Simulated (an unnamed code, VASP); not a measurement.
Y3W: VASP beside the unnamed code

```xyz
4
Lattice="4.6881 0.0000 0.0000 0.0000 4.6881 0.0000 0.0000 0.0000 4.6881" Properties=species:S:1:pos:R:3 pbc="T T T"
Y     0.0000    2.3440    2.3440
Y     2.3440    0.0000    2.3440
Y     2.3440    2.3440    0.0000
W     0.0000    0.0000    0.0000
```

Alike in both runs: functional PBE; k mesh 4 × 4 × 4; occupations gaussian, width 0.1 eV; no spin polarisation.

The unnamed code relaxed the structure, and its values are those at the end. VASP's run is a single point on that final structure, the one shown.

|  | VASP | unnamed code |
| --- | --- | --- |
| version | VASP 6.6.1 | unnamed code |
| potentials or method | VASP PAW PBE potentials, release 64 (Y_sv, W_sv) | scalar-relativistic, plane waves, PAW |
| plane-wave cutoff (eV) | 500 | 420 |
| valence electrons in the cell | 47 | 47 |

VASP gave:

| Property | Result |
| --- | --- |
| gap on the k mesh at the Fermi level (eV) | none |
| pressure (GPa) | -0.1 |

**Question.** Which values does the unnamed code return?

**Answer.** gap on the k mesh at the Fermi level (eV): none; pressure (GPa): 0.0.

A gap of «none» marks a metal or a gap that the smearing closes. With one functional, cell and mesh, what is left measures potentials, basis and numerics.

Neither program's run includes spin-orbit coupling.

Time and hardware:

- unnamed code: 12 s of wall time on 1 thread of an Intel Xeon Platinum 8259CL (Skylake/Cascade Lake), started by `dft run input.yaml --threads 1 --pin off --max-ram 2560MiB --backend cpu --events-out ev --progress --plain --runs-dir out`.

Each time is that of a single run on a shared host, so it is rough. The unnamed code's time covers its whole relaxation, of 5 steps. The unnamed code was a development build.
